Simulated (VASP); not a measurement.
# Cd (Fm-3m) in VASP: single point with PBEsol

Aim: the single point of Cd with PBEsol.

All numbers are computed with VASP 6.6.1; they aren't measurements. Logs are shortened: lines on timing, memory, paths and dates and some standing lists are left out, and cuts for length are marked.

## (1) The cell of the first run

Symmetry: Fm-3m, No. 225, cubic system. The conventional cell has a = 9.221 Å, b = 9.221 Å, c = 9.221 Å, α = 90.00°, β = 90.00°, γ = 90.00°.

This isn't the form of Cd at room conditions, which is hcp.

## (2) Single point, PBEsol

The input, INCAR:

```
SYSTEM = Cd
PREC = Accurate ; ENCUT = 500
EDIFF = 1E-6 ; ISMEAR = -1
SIGMA = 0.1 ; LREAL = .False.
LASPH = .True. ; NELM = 120
ALGO = Normal ; ISIF = 2
LWAVE = .False. ; LCHARG = .False.
GGA = PS ; NBANDS = 12
GGA_COMPAT = .False.
```

The input, KPOINTS:

```
regular mesh
0
Gamma
  5 5 5
  0 0 0
```

The input, POSCAR:

```
Cd
1.0
    0.0000000000      4.6103380000      4.6103380000
    4.6103380000      0.0000000000      4.6103380000
    4.6103380000      4.6103380000      0.0000000000
Cd
1
Direct
    0.0000000000      0.0000000000      0.0000000000
```

Potentials or basis: VASP PAW PBE potentials, release 64 (Cd).

Command:

```
$ cat potpaw_PBE.64/Cd/POTCAR > POTCAR
$ mpirun -np 1 vasp_std > vasp.out
```

OUTCAR:

```text
SYSTEM = Cd
   PREC = Accurate
   ENCUT = 500
   EDIFF = 1E-6
   ISMEAR = -1
   LREAL = .False.
   LASPH = .True.
   NELM = 120
   ISIF = 2
   GGA = PS

 ion  position               nearest neighbor table
   1  0.000  0.000  0.000-

  LATTYP: Found a face centered cubic cell.
 ALAT       =     9.2206760000

  Lattice vectors:

 A1 = (   0.0000000000,   4.6103380000,   4.6103380000)
 A2 = (   4.6103380000,   0.0000000000,   4.6103380000)
 A3 = (   4.6103380000,   4.6103380000,   0.0000000000)

Analysis of symmetry for initial positions (statically):
=====================================================================
 Subroutine PRICEL returns:
 Original cell was already a primitive cell.

 Routine SETGRP: Setting up the symmetry group for a
 face centered cubic supercell.

 Subroutine GETGRP returns: Found 48 space group operations
 (whereof 48 operations were pure point group operations)
 out of a pool of 48 trial point group operations.

The static configuration has the point symmetry O_h .

Analysis of symmetry for dynamics (positions and initial velocities):
=====================================================================
 Subroutine PRICEL returns:
 Original cell was already a primitive cell.

 Routine SETGRP: Setting up the symmetry group for a
 face centered cubic supercell.

 Subroutine GETGRP returns: Found 48 space group operations
 (whereof 48 operations were pure point group operations)
 out of a pool of 48 trial point group operations.

The dynamic configuration has the point symmetry O_h .

 Subroutine INISYM returns: Found 48 space group operations
 (whereof 48 operations are pure point group operations),
 and found     1 'primitive' translations

----------------------------------------------------------------------------------------

                                     Primitive cell

  volume of cell :     195.9875

  direct lattice vectors                    reciprocal lattice vectors
     0.000000000  4.610338000  4.610338000    -0.108451918  0.108451918  0.108451918
     4.610338000  0.000000000  4.610338000     0.108451918 -0.108451918  0.108451918
     4.610338000  4.610338000  0.000000000     0.108451918  0.108451918 -0.108451918

  length of vectors
     6.520002527  6.520002527  6.520002527     0.187844233  0.187844233  0.187844233

  position of ions in fractional coordinates (direct lattice)
     0.000000000  0.000000000  0.000000000

  ion indices of the primitive-cell ions
   primitive index   ion index
                 1           1

----------------------------------------------------------------------------------------

 KPOINTS: regular mesh

Automatic generation of k-mesh.
 Grid dimensions read from file:
 generate k-points for:    5    5    5

 Generating k-lattice:

  Cartesian coordinates                     Fractional coordinates (reciprocal lattice)
    -0.021690384  0.021690384  0.021690384     0.200000000  0.000000000  0.000000000
     0.021690384 -0.021690384  0.021690384     0.000000000  0.200000000  0.000000000
     0.021690384  0.021690384 -0.021690384     0.000000000  0.000000000  0.200000000

  Length of vectors
     0.037568847  0.037568847  0.037568847

  Shift w.r.t. Gamma in fractional coordinates (k-lattice)
     0.000000000  0.000000000  0.000000000

 Subroutine IBZKPT returns following result:
 ===========================================

 Found     10 irreducible k-points:

 Following reciprocal coordinates:
            Coordinates               Weight
  0.000000  0.000000  0.000000      1.000000
  0.200000  0.000000  0.000000      8.000000
  0.400000  0.000000  0.000000      8.000000
  0.200000  0.200000  0.000000      6.000000
  0.400000  0.200000  0.000000     24.000000
 -0.400000  0.200000  0.000000     24.000000
 -0.200000  0.200000  0.000000     12.000000
  0.400000  0.400000  0.000000      6.000000
 -0.400000  0.400000  0.000000     12.000000
 -0.400000  0.400000  0.200000     24.000000
   k-points           NKPTS =     10   k-points in BZ     NKDIM =     10   number of bands    NBANDS=     12
   number of dos      NEDOS =    301   number of ions     NIONS =      1
   total plane-waves  NPLWV = 110592
   dimension x,y,z NGX =    48 NGY =   48 NGZ =   48
   dimension x,y,z NGXF=    96 NGYF=   96 NGZF=   96
   ions per type =               1
   NGX,Y,Z   is equivalent  to a cutoff of  12.24, 12.24, 12.24 a.u.
   NGXF,Y,Z  is equivalent  to a cutoff of  24.48, 24.48, 24.48 a.u.
 SYSTEM =  Cd
   PREC   = accura    normal or accurate (medium, high low for compatibility)
   ISTART =      0    job   : 0-new  1-cont  2-samecut
   ICHARG =      2    charge: 1-file 2-atom 10-const
   ISPIN  =      1    spin polarized calculation?
   LNONCOLLINEAR =      F non collinear calculations
   LSORBIT =      F    spin-orbit coupling
   LASPH  =      T    aspherical Exc in radial PAW
   ENCUT  =  500.0 eV  36.75 Ry    6.06 a.u.  11.89 11.89 11.89*2*pi/ulx,y,z
   NELM   =    120;   NELMIN=  2; NELMDL= -5     # of ELM steps
   EDIFF  = 0.1E-05   stopping-criterion for ELM
   LREAL  =      F    real-space projection
[... 7 lines left out ...]
   TEBEG  =    0.0;   TEEND  =   0.0 temperature during run
   PSTRESS=    0.0 pullay stress
   NELECT =      12.0000    total number of electrons
   NUPDOWN=      -1.0000    fix difference up-down
   EMIN   =  10.00;   EMAX   =-10.00  energy-range for DOS
   EFERMI =   0.00;   METHOD = LEGACY
   ISMEAR =    -1;   SIGMA  =   0.10  broadening in eV -4-tet -1-fermi 0-gaus
   EFERMI_NEDOS =   21; number of points for ismear=-14 and -15
   IALGO  =     38    algorithm
   IMIX   =      4    mixing-type and parameters
     AMIX     =   0.40;   BMIX     =  1.00
     AMIX_MAG =   1.60;   BMIX_MAG =  1.00
  volume/ion in A,a.u.               =     195.99      1322.59
  Fermi-wavevector in a.u.,A,eV,Ry     =   0.645247  1.219340  5.664695  0.416343
  Thomas-Fermi vector in A             =   1.712840
   LORBIT       =      0    0 simple, 1 ext, 2 COOP (PROOUT), +10 PAW based schemes
   GGA     = PS    functional components
   LHFCALC =     F    Hartree Fock is set to
   AEXX    =    0.0000 exact exchange contribution
   IVDW    =     0    specifies the selected vdW correction
   LEPSILON=     F    determine dielectric tensor
   LRPA    =     F    only Hartree local field effects (RPA)
 non-spin polarized calculation
  energy-cutoff  :      500.00
  volume of cell :      195.99
 maximum number of plane-waves:      5003
   NGX = 23   NGY = 23   NGZ = 23

 number of electron      12.0000008 magnetization

 Free energy of the ion-electron system (eV)
  ---------------------------------------------------
  ext. energy  EPLUGINS =         0.00000000
  ---------------------------------------------------
  free energy    TOTEN  =        -0.02941291 eV

  energy without entropy =       -0.02941289  energy(sigma->0) =       -0.02941290

 E-fermi :  -2.9324     XC(G=0):  -3.0770

 val. band max:       -4.8950709041   @ k =  -0.4000   0.4000   0.0000
 cond. band min:      -1.0560892786   @ k =   0.4000   0.0000   0.0000
 fundamental gap:      3.8389816255
 Fermi energy:        -2.9323973445

 k-point     1 :       0.0000    0.0000    0.0000
  band No.  band energies     occupation
      1     -10.9813      2.00000
      2     -10.9813      2.00000
      3     -10.9813      2.00000
      4     -10.9807      2.00000
      5     -10.9807      2.00000
      6      -5.1553      2.00000
      7       0.4018      0.00000
      8       0.4018      0.00000
      9       0.4018      0.00000
     10       0.9516      0.00000
     11       3.5770      0.00000
     12       3.5770      0.00000

 k-point     2 :       0.2000    0.0000    0.0000
  band No.  band energies     occupation
      1     -10.9812      2.00000
      2     -10.9811      2.00000
      3     -10.9811      2.00000
      4     -10.9806      2.00000
      5     -10.9806      2.00000
      6      -5.0918      2.00000
      7      -0.4029      0.00000
      8       0.3350      0.00000
      9       0.3350      0.00000
     10       1.6623      0.00000
     11       3.1897      0.00000
     12       3.6778      0.00000

 k-point     3 :       0.4000    0.0000    0.0000
  band No.  band energies     occupation
      1     -10.9812      2.00000
      2     -10.9812      2.00000
      3     -10.9810      2.00000
      4     -10.9801      2.00000
      5     -10.9801      2.00000
      6      -4.9782      2.00000
      7      -1.0561      0.00000
      8       0.2406      0.00000
      9       0.2406      0.00000
     10       1.7916      0.00000
     11       3.3731      0.00000
     12       3.3731      0.00000

 k-point     4 :       0.2000    0.2000    0.0000
  band No.  band energies     occupation
      1     -10.9814      2.00000
      2     -10.9809      2.00000
      3     -10.9808      2.00000
      4     -10.9808      2.00000
      5     -10.9805      2.00000
      6      -5.0709      2.00000
      7      -0.3904      0.00000
      8       0.1780      0.00000
      9       0.1780      0.00000
     10       1.9464      0.00000
     11       2.7487      0.00000
     12       3.3913      0.00000

 k-point     5 :       0.4000    0.2000    0.0000
  band No.  band energies     occupation
      1     -10.9813      2.00000
      2     -10.9809      2.00000
      3     -10.9807      2.00000
      4     -10.9804      2.00000
      5     -10.9801      2.00000
      6      -4.9729      2.00000
      7      -0.8526      0.00000
      8      -0.0696      0.00000
      9       0.0663      0.00000
     10       2.1383      0.00000
     11       2.8309      0.00000
     12       3.1695      0.00000

 k-point     6 :      -0.4000    0.2000    0.0000
  band No.  band energies     occupation
      1     -10.9812      2.00000
      2     -10.9808      2.00000
      3     -10.9807      2.00000
      4     -10.9802      2.00000
      5     -10.9801      2.00000
      6      -4.9317      2.00000
      7      -0.9947      0.00000
      8      -0.3009      0.00000
      9       0.1312      0.00000
     10       2.2581      0.00000
     11       2.7897      0.00000
     12       3.7152      0.00000

 k-point     7 :      -0.2000    0.2000    0.0000
  band No.  band energies     occupation
      1     -10.9811      2.00000
      2     -10.9810      2.00000
      3     -10.9808      2.00000
      4     -10.9807      2.00000
      5     -10.9802      2.00000
      6      -5.0103      2.00000
      7      -0.7320      0.00000
      8      -0.1272      0.00000
      9       0.2992      0.00000
     10       2.2948      0.00000
     11       3.0298      0.00000
     12       3.0982      0.00000

 k-point     8 :       0.4000    0.4000    0.0000
  band No.  band energies     occupation
      1     -10.9817      2.00000
      2     -10.9812      2.00000
      3     -10.9802      2.00000
      4     -10.9800      2.00000
      5     -10.9800      2.00000
      6      -4.9213      2.00000
      7      -0.9228      0.00000
      8      -0.1079      0.00000
      9      -0.1079      0.00000
     10       1.6490      0.00000
     11       2.2102      0.00000
     12       4.2061      0.00000

 k-point     9 :      -0.4000    0.4000    0.0000
  band No.  band energies     occupation
      1     -10.9815      2.00000
      2     -10.9810      2.00000
      3     -10.9803      2.00000
      4     -10.9801      2.00000
      5     -10.9800      2.00000
      6      -4.8951      2.00000
      7      -0.8800      0.00000
      8      -0.4977      0.00000
      9      -0.0755      0.00000
     10       1.8137      0.00000
     11       2.6559      0.00000
     12       4.2141      0.00000

 k-point    10 :      -0.4000    0.4000    0.2000
  band No.  band energies     occupation
      1     -10.9811      2.00000
      2     -10.9810      2.00000
      3     -10.9806      2.00000
      4     -10.9802      2.00000
      5     -10.9800      2.00000
      6      -4.9095      2.00000
      7      -0.8279      0.00000
      8      -0.4806      0.00000
      9      -0.1459      0.00000
     10       2.3556      0.00000
     11       3.0048      0.00000
     12       3.0789      0.00000

------------------------ aborting loop because EDIFF is reached ----------------------------------------

  FORCE on cell =-STRESS in cart. coord.  units (eV):
  Direction    XX          YY          ZZ          XY          YZ          ZX
  --------------------------------------------------------------------------------------
  -------------------------------------------------------------------------------------
  Total       -0.0234210     -0.0234210     -0.0234210      0.0000000     -0.0000000      0.0000000
  in kB       -0.1914645     -0.1914645     -0.1914645      0.0000000     -0.0000000      0.0000000
  external PRESSURE =      -0.1914645 kB  Pullay stress =       0.0000000 kB

 VOLUME and BASIS-vectors are now :
 -----------------------------------------------------------------------------
  energy-cutoff  :      500.00
  volume of cell :      195.99
      direct lattice vectors                 reciprocal lattice vectors
     0.000000000  4.610338000  4.610338000    -0.108451918  0.108451918  0.108451918
     4.610338000  0.000000000  4.610338000     0.108451918 -0.108451918  0.108451918
     4.610338000  4.610338000  0.000000000     0.108451918  0.108451918 -0.108451918

 POSITION                                       TOTAL-FORCE (eV/Angst)
 -----------------------------------------------------------------------------------
      0.00000      0.00000      0.00000        -0.000000      0.000000      0.000000
 -----------------------------------------------------------------------------------
    total drift:                                0.000000      0.000000      0.000000

  FREE ENERGIE OF THE ION-ELECTRON SYSTEM (eV)
  ---------------------------------------------------
  free  energy   TOTEN  =        -0.0294129093 eV

  energy  without entropy=       -0.0294128945  energy(sigma->0) =       -0.02941290
```

It took 28 s on 1 thread of Intel Xeon (Emerald Rapids), shared host; peak memory 0.3 GiB.

Results:

- Free energy: -0.0294 eV
- Pressure: 0.0 GPa
- Band gap on the k mesh: 3.84 eV (least direct gap 3.92 eV)

Levels at points of the mesh, in eV from the valence-band top:
| k point | band 4 | band 5 | band 6 | band 7 | band 8 | band 9 |
| --- | --- | --- | --- | --- | --- | --- |
| (0.00, 0.00, 0.00) | -6.09 | -6.09 | -0.26 | 5.30 | 5.30 | 5.30 |

Caveat: the nearest neighbours stand farther apart than a usual bond; the PAW data sets were made with another functional, which shifts forces and pressure a little; an odd mesh through Γ misses points on the zone boundary, where band edges can lie.
